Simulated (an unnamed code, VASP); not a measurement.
One calculation of KF, two programs

INCAR

```
PREC = Accurate
ENCUT = 600
EDIFF = 1E-6
ISMEAR = 1
SIGMA = 0.0027
LREAL = False
LASPH = True
NELM = 120
ALGO = Normal
ISIF = 2
LWAVE = False
LCHARG = False
GGA = PE
NBANDS = 15
GGA_COMPAT = False
```

Contents of KPOINTS:

```
Automatic mesh
0
Gamma
  8 8 8
```

The input POSCAR:

```
KF
1.0
    0.0000000000      2.6544134050      2.6544134050
    2.6544134050      0.0000000000      2.6544134050
    2.6544134050      2.6544134050      0.0000000000
K F
1 1
Direct
    0.0000000000      0.0000000000      0.0000000000
    0.5000000000      0.5000000000      0.5000000000
```

Input for the unnamed code:

```yaml
crystal:
  lattice:
    - [0.0, 2.654413405, 2.654413405]
    - [2.654413405, 0.0, 2.654413405]
    - [2.654413405, 2.654413405, 0.0]
  atoms:
    - { symbol: K, position: [0.0, 0.0, 0.0] }
    - { symbol: F, position: [0.5, 0.5, 0.5] }
basis:
  ecutwfc: 420
kpoints:
  mp_grid: { grid: [8, 8, 8] }
hamiltonian:
  xc: pbe
scf:
  occupations: { method: methfessel_paxton, width: 0.0027 }
  max_iter: 80
  convergence: { dr2_threshold: "1e-7 eV" }
output:
  forces: true
  stress: true
  eigenvalues: true
```

Alike in both runs: task single point; functional PBE; k mesh 8 × 8 × 8; occupations methfessel-paxton of order 1, width 0.0027 eV; no spin polarisation.

|  | VASP | unnamed code |
| --- | --- | --- |
| version | VASP 6.6.1 | unnamed code |
| potentials or method | VASP PAW PBE potentials, release 64 (K_sv, F) | scalar-relativistic, plane waves, PAW |
| plane-wave cutoff (eV) | 600 | 420 |
| valence electrons in the cell | 16 | 16 |

```tsv
	VASP	unnamed code	unnamed code less VASP
gap on the k mesh at the Fermi level (eV)	6.27	6.29	+0.015
least direct gap on the mesh (eV)	6.27	6.29	+0.015
pressure (GPa)	2.1	2.1	-0.02
```

The unnamed code's warnings: stress scf threshold loose.

Run times:

|  | unnamed code | VASP |
| --- | --- | --- |
| wall time | 1.8 s | not given |
| run on | 1 thread | 1 core |
| processor | Arm Neoverse N1 | Intel Xeon 8259CL |
| launch command | `dft run input.yaml --threads 1 --pin off --max-ram 2048MiB --backend cpu --events-out ev --progress --plain --runs-dir out` | `mpirun -np 1 vasp_std > vasp.out` |

Each time is that of a single run on a shared host, so it is rough. A run may also have computed things that aren't shown. The unnamed code was a development build.
